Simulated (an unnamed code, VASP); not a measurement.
## TiC: VASP beside the unnamed code

INCAR

```
SYSTEM = TiC
ALGO = Normal
EDIFF = 1E-6
ENCUT = 520
GGA = PS
ISIF = 2
ISMEAR = -1
LASPH = .True.
LCHARG = .True.
LELF = .True.
LREAL = .False.
LVHAR = .True.
LWAVE = .False.
NBANDS = 15
NELM = 60
PREC = Accurate
SIGMA = 0.03
```

File KPOINTS:

```
k-points
0
Gamma
  14 14 14
  0 0 0
```

The input POSCAR:

```
TiC
1.0
   -0.0216400000      2.1531800000      2.1531800000
    2.1531800000     -0.0216400000      2.1531800000
    2.1531800000      2.1531800000     -0.0216400000
Ti C
1 1
Direct
    0.0000000000      0.0000000000      0.0000000000
    0.5000000000      0.5000000000      0.5000000000
```

Input for the unnamed code:

```yaml
crystal:
  lattice:
    - [-0.02164, 2.15318, 2.15318]
    - [2.15318, -0.02164, 2.15318]
    - [2.15318, 2.15318, -0.02164]
  atoms:
    - { symbol: Ti, position: [0.0, 0.0, 0.0] }
    - { symbol: C, position: [0.5, 0.5, 0.5] }
kpoints:
  mp_grid: { grid: [14, 14, 14] }
  band_path:
    path:
      - [0.0, 0.0, 0.0]
      - [0.5, 0.5, 0.5]
      - [0.2525443832, 0.5, 0.7474556168]
      - [-0.2525443832, 0.2525443832, 0.5]
      - [0.0, 0.0, 0.5]
      - [0.0, 0.0, 0.0]
      - [-0.3762721916, 0.0, 0.3762721916]
      - [0.0, 0.3762721916, 0.6237278084]
      - [0.0, 0.5, 0.5]
    npoints: 5
scf:
  occupations: { method: fermi_dirac, width: 0.03 }
hamiltonian:
  xc: pbesol
  pseudopotentials: { kind: all_electron, lapw: { basis_error: 0.00025 } }
output:
  forces: true
  stress: true
  eigenvalues: true
```

Change from the starting cell: equal xy, yz and zx shear strains of -1 %.

Alike in both runs: task single point; functional PBEsol; k mesh 14 × 14 × 14; occupations fermi-dirac, width 0.03 eV; no spin polarisation.

```csv
,VASP,unnamed code
version,VASP 6.6.1,unnamed code
potentials or method,"VASP PAW PBE potentials, release 64 (Ti_sv, C), cutoff 520 eV","all-electron LAPW, scalar-relativistic"
```

|  | VASP | unnamed code | unnamed code less VASP |
| --- | --- | --- | --- |
| pressure (GPa) | -5.9 | -6.2 | -0.28 |
| traceless stress, the component that is largest in VASP (GPa) | 1.67 | 1.68 | +0.009 |

VASP's potentials were made for PBE, not for PBEsol. The unnamed code ran all-electron here, and VASP with PAW potentials.

How long it took:

|  | VASP | unnamed code |
| --- | --- | --- |
| wall time | not given | 48 s |
| run on | 1 core | 1 thread |
| processor | Intel Xeon Platinum 8259CL (Skylake/Cascade Lake) | Arm Neoverse V2 |
| launch command | `mpirun -np 1 vasp_std > vasp.out` | `dft run input.yaml --threads 1 --pin off --max-ram 3072MiB --backend cpu --events-out ev --progress --plain --runs-dir out` |

Each run was timed once on a host shared with other jobs, which can slow it. A time includes anything else that the run computed. The unnamed code was a development build.
